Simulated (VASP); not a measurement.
Set up this calculation in VASP 6.6.1, as the native input.

```
Task                   : single point
Functional             : PBE
Potentials or basis    : VASP PAW PBE potentials, release 64 (Sc_sv, Si, S)
Cutoff                 : 500 eV
k mesh                 : 4 × 4 × 1
Occupations            : gaussian, width 0.15 eV
Spin                   : no spin polarisation
Dipole correction      : no
Further INCAR settings : ALGO = Normal; EDIFF = 1e-06; NBANDS = 42
```

The structure of Sc2SiS lies in POSCAR:

```
Sc2SiS
1.0
    3.5240393613      0.0000000000      0.0000000000
   -1.7620196806      3.0519076108      0.0000000000
    0.0000000000      0.0000000000     13.9083775641
Sc Si S
4 2 2
Direct
    0.6666666667      0.3333333333      0.8897196289
    0.3333333333      0.6666666667      0.1102803711
    0.6666666667      0.3333333333      0.6102803711
    0.3333333333      0.6666666667      0.3897196289
    0.6666666667      0.3333333333      0.2500000000
    0.3333333333      0.6666666667      0.7500000000
    0.0000000000      0.0000000000      0.0000000000
    0.0000000000      0.0000000000      0.5000000000
```

These files were run (other wordings do the same):

INCAR

```
SYSTEM = Sc2SiS
PREC = Accurate ; ENCUT = 500
EDIFF = 1E-6 ; ISMEAR = 0
SIGMA = 0.15 ; LREAL = .FALSE.
LASPH = .TRUE. ; NELM = 120
ALGO = Normal ; ISIF = 2
LWAVE = .FALSE. ; LCHARG = .FALSE.
GGA = PE ; NBANDS = 42
GGA_COMPAT = .FALSE.
```

KPOINTS

```
Automatic mesh
0
G
  4 4 1
  0 0 0
```

Potentials or basis: VASP PAW PBE potentials, release 64 (Sc_sv, Si, S).

Command:

```sh
$ cat potpaw_PBE.64/Sc_sv/POTCAR potpaw_PBE.64/Si/POTCAR potpaw_PBE.64/S/POTCAR > POTCAR
$ mpirun -np 1 vasp_std > vasp.out
```

It gave:

The pressure is 0.1 GPa and the largest force is 0.032 eV/Å. The band gap on the k mesh is zero (bands 32 and 33 overlap by 0.63 eV).

Caveat: the k points lie up to 0.51 Å⁻¹ apart, too coarse for converged energies and pressures of a metal.

Wall time 40 s on 1 thread of Intel Xeon 8481C, with other jobs on the host, peak memory 0.27 GiB.
